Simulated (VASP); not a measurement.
# SbAu3S3 (P6/mmm) in VASP: further runs

The runs below take SbAu3S3 through single point, with PBE.

Program: VASP 6.6.1. These are calculated values, not measurements. Logs are shortened: lines on timing, memory, paths and dates and some standing lists are left out, and cuts for length are marked.

## Step 1: The cell of the first run

Symmetry: P6/mmm, No. 191, hexagonal system. The conventional cell has a = 5.712 Å, b = 5.712 Å, c = 5.082 Å, α = 90.00°, β = 90.00°, γ = 120.00°. Within 3.9 Å of Sb (site symmetry 6/mmm) lie 6 Au at 2.86 Å and 12 S at 3.82 Å. S (site symmetry mmm) has 2 Au at 2.54 Å and 4 S at 2.86 Å within 3.4 Å. Within 3.4 Å of Au (site symmetry mmm) lie 2 S at 2.54 Å and 4 Au at 2.86 Å and 2 Sb at 2.86 Å.

The cell was generated, and may not be a known phase.

## Step 2: Single point, PBE

File INCAR:

```
SYSTEM = SbAu3S3
  ALGO = Normal
  EDIFF = 1E-6
  ENCUT = 500
  GGA = PE
  GGA_COMPAT = .FALSE.
  ISIF = 2
  ISMEAR = 0
  LASPH = .TRUE.
  LCHARG = .TRUE.
  LELF = .TRUE.
  LREAL = .FALSE.
  LVHAR = .TRUE.
  LWAVE = .FALSE.
  NBANDS = 37
  NELM = 120
  PREC = Accurate
  SIGMA = 0.15
```

File KPOINTS:

```
k-points
0
G
  2 2 2
  0 0 0
```

File POSCAR:

```
SbAu3S3
1.0
    5.7118477683      0.0000000000      0.0000000000
   -2.8559238841      4.9466052699      0.0000000000
    0.0000000000      0.0000000000      5.0824494803
Sb S Au
1 3 3
Direct
    0.0000000000      0.0000000000      0.0000000000
    0.5000000000      0.0000000000      0.5000000000
    0.0000000000      0.5000000000      0.5000000000
    0.5000000000      0.5000000000      0.5000000000
    0.5000000000      0.0000000000      0.0000000000
    0.0000000000      0.5000000000      0.0000000000
    0.5000000000      0.5000000000      0.0000000000
```

Potentials or basis: VASP PAW PBE potentials, release 64 (Sb, S, Au).

Command:

```sh
cat potpaw_PBE.64/Sb/POTCAR potpaw_PBE.64/S/POTCAR potpaw_PBE.64/Au/POTCAR > POTCAR
mpirun -np 1 vasp_std > vasp.out
```

OUTCAR:

```text
SYSTEM = SbAu3S3
   EDIFF = 1E-6
   ENCUT = 500
   GGA = PE
   ISIF = 2
   ISMEAR = 0
   LASPH = .TRUE.
   LREAL = .FALSE.
   NELM = 120
   PREC = Accurate

 ion  position               nearest neighbor table
   1  0.000  0.000  0.000-   6 2.86   6 2.86   5 2.86   5 2.86   7 2.86   7 2.86
   2  0.500  0.000  0.500-   5 2.54   5 2.54
   3  0.000  0.500  0.500-   6 2.54   6 2.54
   4  0.500  0.500  0.500-   7 2.54   7 2.54
   5  0.500  0.000  0.000-   2 2.54   2 2.54   7 2.86   7 2.86   1 2.86   1 2.86   6 2.86   6 2.86

   6  0.000  0.500  0.000-   3 2.54   3 2.54   1 2.86   1 2.86   7 2.86   7 2.86   5 2.86   5 2.86

   7  0.500  0.500  0.000-   4 2.54   4 2.54   5 2.86   5 2.86   6 2.86   6 2.86   1 2.86   1 2.86

  LATTYP: Found a hexagonal cell.
 ALAT       =     5.7118477683
 C/A-ratio  =     0.8898082873

  Lattice vectors:

 A1 = (   5.7118477683,   0.0000000000,   0.0000000000)
 A2 = (  -2.8559238841,   4.9466052699,   0.0000000000)
 A3 = (   0.0000000000,   0.0000000000,   5.0824494803)

Analysis of symmetry for initial positions (statically):
=====================================================================
 Subroutine PRICEL returns:
 Original cell was already a primitive cell.

 Routine SETGRP: Setting up the symmetry group for a
 hexagonal supercell.

 Subroutine GETGRP returns: Found 24 space group operations
 (whereof 24 operations were pure point group operations)
 out of a pool of 24 trial point group operations.

The static configuration has the point symmetry D_6h.

Analysis of symmetry for dynamics (positions and initial velocities):
=====================================================================
 Subroutine PRICEL returns:
 Original cell was already a primitive cell.

 Routine SETGRP: Setting up the symmetry group for a
 hexagonal supercell.

 Subroutine GETGRP returns: Found 24 space group operations
 (whereof 24 operations were pure point group operations)
 out of a pool of 24 trial point group operations.

The dynamic configuration has the point symmetry D_6h.

 Subroutine INISYM returns: Found 24 space group operations
 (whereof 24 operations are pure point group operations),
 and found     1 'primitive' translations

----------------------------------------------------------------------------------------

                                     Primitive cell

  volume of cell :     143.6008

  direct lattice vectors                    reciprocal lattice vectors
     5.711847768  0.000000000  0.000000000     0.175074694  0.101079422  0.000000000
    -2.855923884  4.946605270  0.000000000     0.000000000  0.202158843  0.000000000
     0.000000000  0.000000000  5.082449480     0.000000000  0.000000000  0.196755522

  length of vectors
     5.711847768  5.711847768  5.082449480     0.202158843  0.202158843  0.196755522

  position of ions in fractional coordinates (direct lattice)
     0.000000000  0.000000000  0.000000000
     0.500000000  0.000000000  0.500000000
     0.000000000  0.500000000  0.500000000
     0.500000000  0.500000000  0.500000000
     0.500000000  0.000000000  0.000000000
     0.000000000  0.500000000  0.000000000
     0.500000000  0.500000000  0.000000000

  ion indices of the primitive-cell ions
   primitive index   ion index
                 1           1
                 2           2
                 3           3
                 4           4
                 5           5
                 6           6
                 7           7

----------------------------------------------------------------------------------------

 KPOINTS: k-points

Automatic generation of k-mesh.
 Grid dimensions read from file:
 generate k-points for:    2    2    2

 Generating k-lattice:

  Cartesian coordinates                     Fractional coordinates (reciprocal lattice)
     0.087537347  0.050539711  0.000000000     0.500000000  0.000000000  0.000000000
     0.000000000  0.101079422  0.000000000     0.000000000  0.500000000  0.000000000
     0.000000000  0.000000000  0.098377761     0.000000000  0.000000000  0.500000000

  Length of vectors
     0.101079422  0.101079422  0.098377761

  Shift w.r.t. Gamma in fractional coordinates (k-lattice)
     0.000000000  0.000000000  0.000000000

 Subroutine IBZKPT returns following result:
 ===========================================

 Found      4 irreducible k-points:

 Following reciprocal coordinates:
            Coordinates               Weight
  0.000000  0.000000  0.000000      1.000000
  0.500000  0.000000  0.000000      3.000000
  0.000000  0.000000  0.500000      1.000000
  0.500000  0.000000  0.500000      3.000000
   k-points           NKPTS =      4   k-points in BZ     NKDIM =      4   number of bands    NBANDS=     37
   number of dos      NEDOS =    301   number of ions     NIONS =      7
   total plane-waves  NPLWV =  70560
   dimension x,y,z NGX =    42 NGY =   42 NGZ =   40
   dimension x,y,z NGXF=    84 NGYF=   84 NGZF=   80
   ions per type =               1   3   3
   NGX,Y,Z   is equivalent  to a cutoff of  12.22, 12.22, 13.08 a.u.
   NGXF,Y,Z  is equivalent  to a cutoff of  24.45, 24.45, 26.17 a.u.
 SYSTEM =  SbAu3S3
   PREC   = accura    normal or accurate (medium, high low for compatibility)
   ISTART =      0    job   : 0-new  1-cont  2-samecut
   ICHARG =      2    charge: 1-file 2-atom 10-const
   ISPIN  =      1    spin polarized calculation?
   LNONCOLLINEAR =      F non collinear calculations
   LSORBIT =      F    spin-orbit coupling
   LASPH  =      T    aspherical Exc in radial PAW
   ENCUT  =  500.0 eV  36.75 Ry    6.06 a.u.  10.41 10.41  9.27*2*pi/ulx,y,z
   NELM   =    120;   NELMIN=  2; NELMDL= -5     # of ELM steps
   EDIFF  = 0.1E-05   stopping-criterion for ELM
   LREAL  =      F    real-space projection
   EDIFFG = 0.1E-04   stopping-criterion for IOM
   NSW    =      0    number of steps for IOM
   IBRION =     -1    ionic relax: 0-MD 1-quasi-New 2-CG
   NFREE  =      0    steps in history (QN), initial steepest desc. (CG)
   ISIF   =      2    stress and relaxation
   ISYM   =      2    0-nonsym 1-usesym 2-fastsym
   POTIM  = 0.5000    time-step for ionic-motion
   TEBEG  =    0.0;   TEEND  =   0.0 temperature during run
   PSTRESS=    0.0 pullay stress
   NELECT =      56.0000    total number of electrons
   NUPDOWN=      -1.0000    fix difference up-down
   EMIN   =  10.00;   EMAX   =-10.00  energy-range for DOS
   EFERMI =   0.00;   METHOD = LEGACY
   ISMEAR =     0;   SIGMA  =   0.15  broadening in eV -4-tet -1-fermi 0-gaus
   EFERMI_NEDOS =   21; number of points for ismear=-14 and -15
   IALGO  =     38    algorithm
   IMIX   =      4    mixing-type and parameters
     AMIX     =   0.40;   BMIX     =  1.00
     AMIX_MAG =   1.60;   BMIX_MAG =  1.00
  volume/ion in A,a.u.               =      20.51       138.44
  Fermi-wavevector in a.u.,A,eV,Ry     =   1.196057  2.260220 19.463844  1.430552
  Thomas-Fermi vector in A             =   2.332007
   LORBIT       =      0    0 simple, 1 ext, 2 COOP (PROOUT), +10 PAW based schemes
   GGA     = PE    functional components
   LHFCALC =     F    Hartree Fock is set to
   AEXX    =    0.0000 exact exchange contribution
   IVDW    =     0    specifies the selected vdW correction
   LEPSILON=     F    determine dielectric tensor
   LRPA    =     F    only Hartree local field effects (RPA)
 non-spin polarized calculation
 Gauss-broadening in eV      SIGMA  =   0.15
  energy-cutoff  :      500.00
  volume of cell :      143.60
 maximum number of plane-waves:      3690
 NGX is ok and might be reduce to    42
   NGX = 21   NGY = 21   NGZ = 19

 number of electron      55.9999997 magnetization

 Free energy of the ion-electron system (eV)
  ---------------------------------------------------
  ext. energy  EPLUGINS =         0.00000000
  ---------------------------------------------------
  free energy    TOTEN  =       -25.31909218 eV

  energy without entropy =      -25.28395601  energy(sigma->0) =      -25.30152410

 E-fermi :   6.5739     XC(G=0): -10.7027

 val. band max:        6.5369910116   @ k =   0.5000   0.0000   0.0000
 cond. band min:       6.7366959933   @ k =   0.0000   0.0000   0.0000
 fundamental gap:      0.1997049817
 Fermi energy:         6.5739011922

 k-point     1 :       0.0000    0.0000    0.0000
  band No.  band energies     occupation
      1      -7.4599      2.00000
      2      -5.1409      2.00000
      3      -5.1409      2.00000
      4      -3.8618      2.00000
      5      -0.1327      2.00000
      6       0.7989      2.00000
[... 29 lines left out ...]
     36      11.4091      0.00000
     37      14.1299      0.00000

 k-point     2 :       0.5000    0.0000    0.0000
  band No.  band energies     occupation
      1      -6.8066      2.00000
      2      -6.1712      2.00000
      3      -5.1982      2.00000
      4      -3.2941      2.00000
      5      -0.1690      2.00000
      6       0.9632      2.00000
[... 29 lines left out ...]
     36      13.8058      0.00000
     37      13.8223      0.00000

 k-point     3 :       0.0000    0.0000    0.5000
  band No.  band energies     occupation
      1      -7.0754      2.00000
      2      -4.7405      2.00000
      3      -4.7405      2.00000
      4      -4.1561      2.00000
      5      -0.5901      2.00000
      6       0.0720      2.00000
[... 29 lines left out ...]
     36      12.8130      0.00000
     37      14.4897      0.00000

 k-point     4 :       0.5000    0.0000    0.5000
  band No.  band energies     occupation
      1      -6.4700      2.00000
      2      -5.7997      2.00000
      3      -4.8040      2.00000
      4      -3.3557      2.00000
      5      -0.8021      2.00000
      6       0.3656      2.00000
[... 29 lines left out ...]
     36      12.5208      0.00000
     37      13.6986      0.00000

------------------------ aborting loop because EDIFF is reached ----------------------------------------

  FORCE on cell =-STRESS in cart. coord.  units (eV):
  Direction    XX          YY          ZZ          XY          YZ          ZX
  --------------------------------------------------------------------------------------
  -------------------------------------------------------------------------------------
  Total       -0.2676452     -0.2676452     -0.1660177     -0.0000000      0.0000000     -0.0000000
  in kB       -2.9861602     -2.9861602     -1.8522861     -0.0000000      0.0000000     -0.0000000
  external PRESSURE =      -2.6082022 kB  Pullay stress =       0.0000000 kB

 VOLUME and BASIS-vectors are now :
 -----------------------------------------------------------------------------
  energy-cutoff  :      500.00
  volume of cell :      143.60
      direct lattice vectors                 reciprocal lattice vectors
     5.711847768  0.000000000  0.000000000     0.175074694  0.101079422  0.000000000
    -2.855923884  4.946605270  0.000000000     0.000000000  0.202158843  0.000000000
     0.000000000  0.000000000  5.082449480     0.000000000  0.000000000  0.196755522

 POSITION                                       TOTAL-FORCE (eV/Angst)
 -----------------------------------------------------------------------------------
      0.00000      0.00000      0.00000         0.000000      0.000000      0.000000
      2.85592      0.00000      2.54122         0.000000      0.000000      0.000000
     -1.42796      2.47330      2.54122         0.000000      0.000000      0.000000
      1.42796      2.47330      2.54122        -0.000000      0.000000      0.000000
      2.85592      0.00000      0.00000         0.000000      0.000000      0.000000
     -1.42796      2.47330      0.00000         0.000000      0.000000      0.000000
      1.42796      2.47330      0.00000        -0.000000      0.000000      0.000000
 -----------------------------------------------------------------------------------
    total drift:                               -0.000000      0.000000     -0.000000

  FREE ENERGIE OF THE ION-ELECTRON SYSTEM (eV)
  ---------------------------------------------------
  free  energy   TOTEN  =       -25.3190921822 eV

  energy  without entropy=      -25.2839560106  energy(sigma->0) =      -25.30152410
```

Wall time 60 s (1 thread of Intel Xeon 8481C, shared host); peak memory 0.25 GiB.

What came out:

```yaml
Free_energy: -25.3191 eV
Pressure: -0.3 GPa
Band_gap_on_the_k_mesh: zero (bands 28 and 29 overlap by 1.53 eV)
```

Levels at points of the mesh, in eV from the Fermi level:
| k point | band 25 | band 26 | band 27 | band 28 | band 29 | band 30 |
| --- | --- | --- | --- | --- | --- | --- |
| (0.00, 0.00, 0.00) | -1.87 | -1.32 | -1.32 | -1.26 | 0.16 | 1.06 |
| (0.50, 0.00, 0.00) | -1.81 | -1.77 | -1.45 | -1.33 | -1.15 | -0.04 |
| (0.00, 0.00, 0.50) | -1.86 | -1.33 | 0.23 | 0.23 | 0.40 | 1.47 |
| (0.50, 0.00, 0.50) | -0.96 | -0.84 | -0.68 | 0.38 | 1.49 | 2.12 |

Caveat: the k points lie up to 0.64 Å⁻¹ apart, too coarse for converged energies and pressures of a metal; spin-orbit coupling is left out, which moves the levels of the heavy elements.

## Step 3: Single point, PBE

This run uses another cell than the first one, of 20.02 Å³/atom.

File INCAR:

```
SYSTEM = SbAu3S3
PREC = Accurate ; ENCUT = 500
EDIFF = 1E-6 ; ISMEAR = 0
SIGMA = 0.15 ; LREAL = .FALSE.
LASPH = .TRUE. ; NELM = 120
ALGO = Normal ; ISIF = 2
LWAVE = .FALSE. ; LCHARG = .TRUE.
GGA = PE ; LELF = .TRUE.
LVHAR = .TRUE. ; NBANDS = 37
GGA_COMPAT = .FALSE.
```

File KPOINTS:

```
regular mesh
0
G
  3 3 2
  0 0 0
```

File POSCAR:

```
SbAu3S3
1.0
    5.6659694075      0.0000000030      0.0000000000
   -2.8329847063      4.9068734425      0.0000000000
    0.0000000000      0.0000000000      5.0404118063
Sb S Au
1 3 3
Direct
    0.0000000000      0.0000000000      0.5000000000
    0.5000000000      0.0000000000      0.5000000000
    0.0000000000      0.5000000000      0.5000000000
    0.5000000000      0.5000000000      0.5000000000
    0.5000000000      0.0000000000      0.0000000000
    0.0000000000      0.5000000000      0.0000000000
    0.5000000000      0.5000000000      0.0000000000
```

Potentials or basis: VASP PAW PBE potentials, release 64 (Sb, S, Au).

Command:

```sh
cat potpaw_PBE.64/Sb/POTCAR potpaw_PBE.64/S/POTCAR potpaw_PBE.64/Au/POTCAR > POTCAR
mpirun -np 1 vasp_std > vasp.out
```

It took 30 s on 1 thread of Intel Xeon 8481C, shared host; peak memory 0.25 GiB.

The run converged. Its results:

```
Free energy            : -24.6366 eV
Pressure               : -0.2 GPa
Band gap on the k mesh : zero (bands 28 and 29 overlap by 1.99 eV)
```

Stress tensor (GPa, compression positive):
```
-0.17  0.00  0.00
 0.00 -0.17  0.00
 0.00  0.00 -0.36
```

Levels at points of the mesh, in eV from the Fermi level:
| k point | band 25 | band 26 | band 27 | band 28 | band 29 | band 30 |
| --- | --- | --- | --- | --- | --- | --- |
| (0.00, 0.00, 0.00) | -2.55 | -1.40 | -0.22 | 0.25 | 1.12 | 1.12 |
| (0.00, 0.00, 0.50) | 0.36 | 0.51 | 0.51 | 0.56 | 1.49 | 1.49 |

Caveat: the k points lie up to 0.62 Å⁻¹ apart, too coarse for converged energies and pressures of a metal; spin-orbit coupling is left out, which moves the levels of the heavy elements.

The gap in the log of VASP goes by the Fermi energy; the results here count the filled bands.